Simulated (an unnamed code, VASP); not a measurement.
**One calculation of K2As3, two programs**

```xyz
5
Lattice="3.9261 0.0000 0.0000 -1.9630 3.4001 0.0000 0.0000 0.0000 11.4979" Properties=species:S:1:pos:R:3 pbc="T T T"
K     0.0000    2.2667    2.4078
K     1.9630    1.1334    9.0901
As    0.0000    0.0000    0.0000
As    0.0000    2.2667    6.3264
As    1.9630    1.1334    5.1716
```

Alike in both runs: functional PBE; k mesh 6 × 6 × 4; occupations gaussian, width 0.1 eV; no spin polarisation.

The unnamed code relaxed the structure, and its values are those at the end. VASP's run is a single point on that final structure, the one shown.

|  | VASP | unnamed code |
| --- | --- | --- |
| version | VASP 6.6.1 | unnamed code |
| potentials or method | VASP PAW PBE potentials, release 64 (K_sv, As) | scalar-relativistic, plane waves, PAW |
| plane-wave cutoff (eV) | 520 | 420 |
| valence electrons in the cell | 33 | 63 |

|  | VASP | unnamed code | unnamed code less VASP |
| --- | --- | --- | --- |
| gap on the k mesh at the Fermi level (eV) | none | none | - |
| pressure (GPa) | 0.2 | 0.1 | -0.09 |
| rms of the force components (eV/Å) | 0.013 | 0.001 | -0.0115 |

A gap of «none» marks a metal or a gap that the smearing closes. VASP's potentials hold 33 valence electrons a cell and the unnamed code's 63, so a difference there can come from the potentials and not from the codes.

Cost of the runs:

- unnamed code: 210 s of wall time on 1 thread of an Arm Neoverse V2, started by `dft run input.yaml --threads 1 --pin off --max-ram 2560MiB --backend cpu --events-out ev --progress --plain --runs-dir out`.

Each time is that of a single run on a shared host, so it is rough. The unnamed code's time covers its whole relaxation, of 23 steps. The unnamed code was a development build. These times show the scale of the cost.
